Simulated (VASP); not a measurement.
A run of VASP 6.6.1 is set up as follows.

File INCAR:

```
PREC = Accurate ; ENCUT = 500
EDIFF = 1E-6 ; ISMEAR = -1
SIGMA = 1.0 ; LREAL = F
LASPH = T ; NELM = 120
ALGO = Normal ; ISIF = 2
LWAVE = F ; LCHARG = T
GGA = PE ; LELF = T
LVHAR = T ; NBANDS = 21
GGA_COMPAT = F
```

KPOINTS

```
regular mesh
0
Gamma
  14 14 14
```

Contents of POSCAR:

```
Sn
1.0
   -3.1455153848      3.1455153848      1.6674170955
    3.1455153848     -3.1455153848      1.6674170955
    3.1455153848      3.1455153848     -1.6674170955
Sn
2
Direct
    0.7500000000      0.2500000000      0.5000000000
    0.0000000000      0.0000000000      0.0000000000
```

Potentials or basis: VASP PAW PBE potentials, release 64 (Sn_d).

Command:

```console
$ cat potpaw_PBE.64/Sn_d/POTCAR > POTCAR
$ mpirun -np 1 vasp_std > vasp.out
```

(1) Estimate the band gap on the k mesh.

(2) Predict the pressure.

Results:

(1) zero (bands 14 and 15 overlap by 2.94 eV).

(2) 0.0 GPa.

Caveat: so wide a smearing shifts energies and pressures; spin-orbit coupling is left out, which moves the levels of the heavy elements.

Cost: the PBE single point behind this (2 atoms in its input) took 6.3 min of wall time on one MPI rank of virtual AMD Turin. The host was shared with other jobs.
